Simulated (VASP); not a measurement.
CdS: vibrations by perturbation theory with LDA

CdS:

```
CELL_PARAMETERS angstrom
4.16458 0.00000 0.00000
-2.08229 3.60663 0.00000
0.00000 0.00000 6.76803
ATOMIC_POSITIONS crystal
Cd 0.66667 0.33333 0.50007
Cd 0.33333 0.66667 0.00007
S 0.66667 0.33333 0.87693
S 0.33333 0.66667 0.37693
```

```json
{
  "Program": "VASP 6.6.1",
  "Task": "vibrations by perturbation theory",
  "Functional": "LDA",
  "Potentials or basis": "VASP PAW LDA potentials, release 64 (Cd, S)",
  "Cutoff": "520 eV",
  "k mesh": "9 × 9 × 4",
  "Occupations": "gaussian, width 0.01 eV",
  "Spin": "no spin polarisation",
  "Dipole correction": "no",
  "Further INCAR settings": "ALGO = Normal; EDIFF = 1e-08; IBRION = 8; NSW = 1"
}
```

```yaml
Electronic_dielectric_tensor_diagonal: 7.01, 7.01, 7.17
Born_charges_mean_of_the_diagonal: Cd +2.20; S -2.20 e
Highest_phonon_frequency_at_Γ_LO-TO_splitting_left_out: 283 cm⁻¹
```

Phonon frequencies in cm⁻¹ (negative: imaginary):
```tsv
q point	frequencies
(0.000, 0.000, 0.000)	0 0 0 48 48 130 217 225 225 236 236 283
```

Electronic dielectric tensor:
```
7.01 0.00 0.00
0.00 7.01 0.00
0.00 0.00 7.17
```

Born effective charge tensors (e):
atom 1, Cd
```
2.16 0.00 0.00
0.00 2.16 0.00
0.00 0.00 2.27
```
atom 2, Cd
```
2.16 0.00 0.00
0.00 2.16 0.00
0.00 0.00 2.27
```
atom 3, S
```
-2.16  0.00  0.00
 0.00 -2.16  0.00
 0.00  0.00 -2.27
```
atom 4, S
```
-2.16  0.00  0.00
 0.00 -2.16  0.00
 0.00  0.00 -2.27
```

Run time: 14 min on 1 thread of Intel(R) Xeon(R) 6975P-C (Granite Rapids), on a shared host, peak memory 0.85 GiB.

Caveat: the cell stands under pressure or tension, which shifts response properties.
